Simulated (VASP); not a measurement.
# Au (Im-3m) in VASP: relaxation of cell and atoms with LDA

Aim: the relaxation of cell and atoms of Au with LDA.

Everything below comes from runs of VASP 6.6.1. Logs are shortened: lines on timing, memory, paths and dates and some standing lists are left out, and cuts for length are marked.

**1. The cell of the first run**

It takes space group Im-3m (No. 229, cubic). The conventional cell has a = 3.207 Å, b = 3.207 Å, c = 3.207 Å, α = 90.00°, β = 90.00°, γ = 90.00°. Au (site symmetry m-3m) has 14 Au at 2.78 to 3.21 Å within 3.7 Å.

This isn't the form of Au at room conditions, which is fcc.

**2. Relaxation of cell and atoms, LDA, non-collinear spin, zero start, spin-orbit coupling**

The input, INCAR:

```
SYSTEM = Au
PREC = Accurate ; ENCUT = 600
EDIFF = 1E-7 ; ISMEAR = -1
SIGMA = 0.05 ; LREAL = .False.
LASPH = .True. ; NELM = 150
ALGO = Normal ; ISIF = 3
LWAVE = .False. ; LCHARG = .False.
MAGMOM = 0 0 0 ; LORBIT = 11
LSORBIT = .True. ; GGA_COMPAT = .False.
LORBMOM = .True. ; LMAXMIX = 4
IBRION = 2 ; NSW = 45
EDIFFG = -0.005
```

The input, KPOINTS:

```
regular mesh
0
Gamma
  18 18 18
  0 0 0
```

The input, POSCAR:

```
Au
1.0
   -1.6034351987      1.6034351987      1.6034351987
    1.6034351987     -1.6034351987      1.6034351987
    1.6034351987      1.6034351987     -1.6034351987
Au
1
Direct
    0.0000000000      0.0000000000      0.0000000000
```

Potentials or basis: VASP PAW LDA potentials, release 64 (Au).

The run is started by

```console
cat potpaw_LDA.64/Au/POTCAR > POTCAR
mpirun -np 1 vasp_ncl > vasp.out
```

OUTCAR:

```text
SYSTEM = Au
   PREC = Accurate
   ENCUT = 600
   EDIFF = 1E-7
   ISMEAR = -1
   LREAL = .False.
   LASPH = .True.
   NELM = 150
   ISIF = 3
   LORBIT = 11
   LSORBIT = .True.
   IBRION = 2
   NSW = 45
   EDIFFG = -0.005

 ion  position               nearest neighbor table
   1  0.000  0.000  0.000-

  LATTYP: Found a body centered cubic cell.
 ALAT       =     3.2068703974

  Lattice vectors:

 A1 = (  -1.6034351987,   1.6034351987,   1.6034351987)
 A2 = (   1.6034351987,  -1.6034351987,   1.6034351987)
 A3 = (   1.6034351987,   1.6034351987,  -1.6034351987)

Analysis of symmetry for initial positions (statically):
=====================================================================
 Subroutine PRICEL returns:
 Original cell was already a primitive cell.

 Routine SETGRP: Setting up the symmetry group for a
 body centered cubic supercell.

 Subroutine GETGRP returns: Found 48 space group operations
 (whereof 48 operations were pure point group operations)
 out of a pool of 48 trial point group operations.

The static configuration has the point symmetry O_h .

Analysis of symmetry for dynamics (positions and initial velocities):
=====================================================================
 Subroutine PRICEL returns:
 Original cell was already a primitive cell.

 Routine SETGRP: Setting up the symmetry group for a
 body centered cubic supercell.

 Subroutine GETGRP returns: Found 48 space group operations
 (whereof 48 operations were pure point group operations)
 out of a pool of 48 trial point group operations.

The dynamic configuration has the point symmetry O_h .

Analysis of structural, dynamic, and magnetic symmetry:
=====================================================================
 Subroutine PRICEL returns:
 Original cell was already a primitive cell.

 Routine SETGRP: Setting up the symmetry group for a
 body centered cubic supercell.

 Subroutine GETGRP returns: Found 48 space group operations
 (whereof 48 operations were pure point group operations)
 out of a pool of 48 trial point group operations.

The overall configuration has the point symmetry O_h .

 Subroutine INISYM returns: Found 48 space group operations
 (whereof 48 operations are pure point group operations),
 and found     1 'primitive' translations

----------------------------------------------------------------------------------------

                                     Primitive cell

  volume of cell :      16.4898

  direct lattice vectors                    reciprocal lattice vectors
    -1.603435199  1.603435199  1.603435199     0.000000000  0.311830500  0.311830500
[... 211 lines left out ...]

 Free energy of the ion-electron system (eV)
  ---------------------------------------------------
  ext. energy  EPLUGINS =         0.00000000
  ---------------------------------------------------
  free energy    TOTEN  =        -4.72643460 eV

  energy without entropy =       -4.72514498  energy(sigma->0) =       -4.72578979

 E-fermi :   9.8343     XC(G=0): -13.1590

 val. band max:        9.7751613496   @ k =   0.3889   0.0556   0.0556
 cond. band min:       9.8966088229   @ k =  -0.3333   0.3333   0.3333
 fundamental gap:      0.1214474732
 Fermi energy:         9.8342599146

 k-point     1 :       0.0000    0.0000    0.0000
  band No.  band energies     occupation
      1      -0.4305      1.00000
      2      -0.4305      1.00000
      3       4.1410      1.00000
      4       4.1410      1.00000
      5       4.1410      1.00000
      6       4.1410      1.00000
[... 481 lines left out ...]
      5       6.1034      1.00000
      6       6.1034      1.00000
[... 10 lines left out ...]
     17      23.5355      0.00000
     18      23.5355      0.00000

 [... further k-points ...]

------------------------ aborting loop because EDIFF is reached ----------------------------------------

  FORCE on cell =-STRESS in cart. coord.  units (eV):
  Direction    XX          YY          ZZ          XY          YZ          ZX
  --------------------------------------------------------------------------------------
  -------------------------------------------------------------------------------------
  Total       -0.0009963     -0.0009963     -0.0009963      0.0000000     -0.0000000      0.0000000
  in kB       -0.0963945     -0.0963945     -0.0963945      0.0000000     -0.0000000      0.0000000
  external PRESSURE =      -0.0963945 kB  Pullay stress =       0.0000000 kB
[... 16 lines left out ...]
  FREE ENERGIE OF THE ION-ELECTRON SYSTEM (eV)
  ---------------------------------------------------
  free  energy   TOTEN  =        -4.7264345961 eV

  energy  without entropy=       -4.7251449797  energy(sigma->0) =       -4.72578979

 reached required accuracy - stopping structural energy minimisation

 orbital moment (x)

 # of ion     p       d       tot
 ----------------------------------------
  1        -0.000   0.000   0.000
 ----------------------------------------
           -0.000   0.000   0.000

 orbital moment (y)

 # of ion     p       d       tot
 ----------------------------------------
  1         0.000   0.000   0.000
 ----------------------------------------
            0.000   0.000   0.000

 orbital moment (z)

 # of ion     p       d       tot
 ----------------------------------------
  1         0.000   0.000   0.000
 ----------------------------------------
            0.000   0.000   0.000

 Spin-Orbit-Coupling matrix elements

 Ion:    1  E_soc:     -0.6046897
 l=   1
     0.0000000    -0.0287194    -0.0287194
    -0.0287194     0.0000000    -0.0287194
    -0.0287194    -0.0287194     0.0000000
 l=   2
     0.0000000    -0.0147409     0.0000000    -0.0147409    -0.0573213
    -0.0147409     0.0000000    -0.0429909    -0.0147409    -0.0143303
     0.0000000    -0.0429909     0.0000000    -0.0429909     0.0000000
    -0.0147409    -0.0147409    -0.0429909     0.0000000    -0.0143303
    -0.0573213    -0.0143303     0.0000000    -0.0143303     0.0000000
 l=   3
     0.0000000     0.0000000     0.0000000     0.0000000     0.0000000     0.0000000     0.0000000
     0.0000000     0.0000000     0.0000000     0.0000000     0.0000000     0.0000000     0.0000000
     0.0000000     0.0000000     0.0000000     0.0000000     0.0000000     0.0000000     0.0000000
     0.0000000     0.0000000     0.0000000     0.0000000     0.0000000     0.0000000     0.0000000
     0.0000000     0.0000000     0.0000000     0.0000000     0.0000000     0.0000000     0.0000000
     0.0000000     0.0000000     0.0000000     0.0000000     0.0000000     0.0000000     0.0000000
     0.0000000     0.0000000     0.0000000     0.0000000     0.0000000     0.0000000     0.0000000

 total charge

# of ion       s       p       d       tot
------------------------------------------
    1        0.563   0.400   8.735   9.698

 magnetization (x)

# of ion       s       p       d       tot
------------------------------------------
    1        0.000   0.000  -0.000  -0.000

 magnetization (y)

# of ion       s       p       d       tot
------------------------------------------
    1        0.000   0.000   0.000   0.000

 magnetization (z)

# of ion       s       p       d       tot
------------------------------------------
    1       -0.000   0.000  -0.000  -0.000
```

OSZICAR:

```text
N       E                     dE             d eps       ncg     rms          rms(c)
DAV:   1     0.666050314775E+02    0.66605E+02   -0.62840E+03  7116   0.132E+03
[... 23 lines left out ...]
DAV:   2    -0.472681890423E+01    0.85996E-02   -0.18015E-02  7076   0.168E+00    0.306E-01
DAV:   3    -0.472643689435E+01    0.38201E-03   -0.10980E-03  7386   0.413E-01    0.225E-01
DAV:   4    -0.472643353759E+01    0.33568E-05   -0.22790E-05  7472   0.470E-02    0.119E-01
DAV:   5    -0.472643432431E+01   -0.78672E-06   -0.20184E-05  7388   0.377E-02    0.166E-03
DAV:   6    -0.472643450876E+01   -0.18446E-06   -0.40877E-07  7592   0.635E-03    0.836E-04
DAV:   7    -0.472643459607E+01   -0.87310E-07   -0.13131E-08  4738   0.108E-03
   3 F= -.47264346E+01 E0= -.47257898E+01  d E =-.182022E-03  mag=     0.0000    -0.0000     0.0000
```

Run time: 6.3 min. Hardware: 1 thread of Intel Xeon 8259CL, shared host; peak memory 0.26 GiB.

What came out:

| Quantity | Value |
| --- | --- |
| Free energy | -4.7264 eV |
| Relaxed volume | 16.56 Å³/atom |
| Relaxed cell | a = 2.781 Å, b = 2.781 Å, c = 2.781 Å, α = 109.47°, β = 109.47°, γ = 109.47° |
| Space group after relaxing (to 0.1 Å) | Im-3m (No. 229) |
| Energy gained by relaxing | 0.2 meV/atom |
| Ionic steps | 3 |
| Pressure after relaxing | 0.0 GPa |
| Net moment | 0.00 μB per cell |
| Valence electrons inside the program's atomic spheres | Au 9.70 |

The path:
```tsv
step	energy change (eV)	largest force (eV/Å)	pressure (GPa)	volume (Å³)
1	0.0000	0.0000	0.86	16.49
2	0.0006	0.0000	-1.66	16.70
3	-0.0002	0.0000	-0.01	16.56
```

Final structure:
```
Au
1.0
    -1.60569    1.60569    1.60569
     1.60569   -1.60569    1.60569
     1.60569    1.60569   -1.60569
Au
1
Cartesian
  0.0000 0.0000 0.0000
```

Moments on the atoms (μB; x, y, z):
```
Au  0.00 0.00 0.00
```
